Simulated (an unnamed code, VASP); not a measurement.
**NiSb in VASP and in the unnamed code**

File INCAR:

```
ALGO = Normal
EDIFF = 1E-6
ENCUT = 520
GGA = PS
ISIF = 2
ISMEAR = -1
ISPIN = 2
LASPH = T
LCHARG = F
LMAXMIX = 4
LORBIT = 11
LREAL = F
LWAVE = F
MAGMOM = 0 0 0.82 -0.27
NBANDS = 27
NELM = 150
PREC = Accurate
SIGMA = 0.05
```

The input KPOINTS:

```
k-points
0
Gamma
  8 8 5
```

Contents of POSCAR:

```
NiSb
1.0
    3.9280000000      0.0000000000      0.0000000000
   -1.9640000000      3.4017477861      0.0000000000
    0.0000000000      0.0000000000      5.1200000000
Sb Ni
2 2
Direct
    0.6666666667      0.3333333333      0.7500000000
    0.3333333333      0.6666666667      0.2500000000
    0.0000000000      0.0000000000      0.5000000000
    0.0000000000      0.0000000000      0.0000000000
```

File input.yaml:

```yaml
crystal:
  lattice:
    - [3.928, 0.0, 0.0]
    - [-1.964, 3.4017477861, 0.0]
    - [0.0, 0.0, 5.12]
  atoms:
    - { symbol: Sb, position: [0.6666666667, 0.3333333333, 0.75] }
    - { symbol: Sb, position: [0.3333333333, 0.6666666667, 0.25] }
    - { symbol: Ni, position: [0.0, 0.0, 0.5], spin: 0.82 }
    - { symbol: Ni, position: [0.0, 0.0, 0.0], spin: -0.27 }
hamiltonian:
  xc: pbesol
  pseudopotentials: { kind: paw }
magnetization:
  spin_polarized: true
kpoints:
  mp_grid: { grid: [8, 8, 5] }
scf:
  occupations: { method: fermi_dirac, width: 0.05 }
output:
  forces: true
  stress: true
  eigenvalues: true
```

Alike in both runs: task single point; functional PBEsol; k mesh 8 × 8 × 5; occupations fermi-dirac, width 0.05 eV; collinear spin.

|  | VASP | unnamed code |
| --- | --- | --- |
| version | VASP 6.6.1 | unnamed code |
| potentials or method | VASP PAW PBE potentials, release 64 (Sb, Ni) | unnamed-code PAW |
| plane-wave cutoff (eV) | 520 | 420 |
| valence electrons in the cell | 30 | 66 |

The unnamed code gave:

```
gap on the k mesh at the Fermi level (eV)                     : none
pressure (GPa)                                                : -2.0
traceless stress, the component that is largest in VASP (GPa) : -0.58
net moment per atom (μB)                                      : 0.00
```

Question: What did VASP give for the same quantities?

Answer: gap on the k mesh at the Fermi level (eV): none; pressure (GPa): -1.9; traceless stress, the component that is largest in VASP (GPa): -0.48; net moment per atom (μB): 0.00.

VASP's potentials were made for PBE, not for PBEsol. A gap of «none» marks a metal or a gap that the smearing closes. VASP's potentials hold 30 valence electrons a cell and the unnamed code's 66, so a difference there can come from the potentials and not from the codes.

Neither program's run includes spin-orbit coupling.

How long it took:

- unnamed code: 42 s of wall time on 2 threads of an AMD EPYC 7R43 (Zen 3), started by `dft run input.yaml --threads 2 --pin off --max-ram 5632MiB --backend cpu --events-out ev --progress --plain --runs-dir out`.

Each run was timed once on a shared host, so it is rough. A time includes anything else that the run computed. The unnamed code was a development build.
